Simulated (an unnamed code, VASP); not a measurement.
**One calculation of SiRu, two programs**

INCAR

```
ALGO = Normal ; EDIFF = 1E-6
ENCUT = 500 ; GGA = PS
GGA_COMPAT = False ; ISIF = 2
ISMEAR = 0 ; LASPH = True
LCHARG = False ; LREAL = False
LWAVE = False ; NBANDS = 16
NELM = 120 ; PREC = Accurate
SIGMA = 0.1
```

KPOINTS

```
k-points
0
Gamma
  14 14 14
```

POSCAR

```
SiRu
1.0
    2.9095084512      0.0000000000      0.0000000000
    0.0000000000      2.9095084512      0.0000000000
    0.0000000000      0.0000000000      2.9095084512
Si Ru
1 1
Direct
    0.5000000000      0.5000000000      0.5000000000
    0.0000000000      0.0000000000      0.0000000000
```

Input for the unnamed code:

```yaml
crystal:
  lattice:
    - [2.9095084512, 0.0, 0.0]
    - [0.0, 2.9095084512, 0.0]
    - [0.0, 0.0, 2.9095084512]
  atoms:
    - { symbol: Si, position: [0.5, 0.5, 0.5] }
    - { symbol: Ru, position: [0.0, 0.0, 0.0] }
basis:
  ecutwfc: 600.0
kpoints:
  mp_grid: { grid: [14, 14, 14] }
hamiltonian:
  xc: pbesol
scf:
  occupations: { method: gaussian, width: 0.1 }
output:
  forces: true
  stress: true
  eigenvalues: true
```

Alike in both runs: task single point; functional PBEsol; k mesh 14 × 14 × 14; occupations gaussian, width 0.1 eV; no spin polarisation.

|  | VASP | unnamed code |
| --- | --- | --- |
| version | VASP 6.6.1 | unnamed code |
| potentials or method | VASP PAW PBE potentials, release 64 (Si, Ru_pv), cutoff 500 eV | scalar-relativistic, plane waves, PAW |
| valence electrons in the cell | 18 | 20 |

|  | VASP | unnamed code | unnamed code less VASP |
| --- | --- | --- | --- |
| gap on the k mesh at the Fermi level (eV) | none | none | - |
| pressure (GPa) | 0.2 | 0.0 | -0.25 |

VASP's potentials were made for PBE, not for PBEsol. A gap of «none» marks a metal or a gap that the smearing closes. VASP's potentials hold 18 valence electrons a cell and the unnamed code's 20, so a difference there can come from the potentials and not from the codes.

How long it took:

|  | unnamed code | VASP |
| --- | --- | --- |
| wall time | 1.4 s | not given |
| run on | 2 threads | 1 core |
| processor | Intel Xeon Platinum 8488C (Sapphire Rapids) | Intel Xeon Platinum 8488C (Sapphire Rapids) |
| launch command | `dft run input.yaml --threads 2 --pin off --max-ram 5120MiB --backend cpu --events-out ev --progress --plain --runs-dir out` | `mpirun -np 1 vasp_std > vasp.out` |

Each time is that of a single run on a shared host, so it is rough. A run may also have computed things that aren't shown. The unnamed code was a development build.
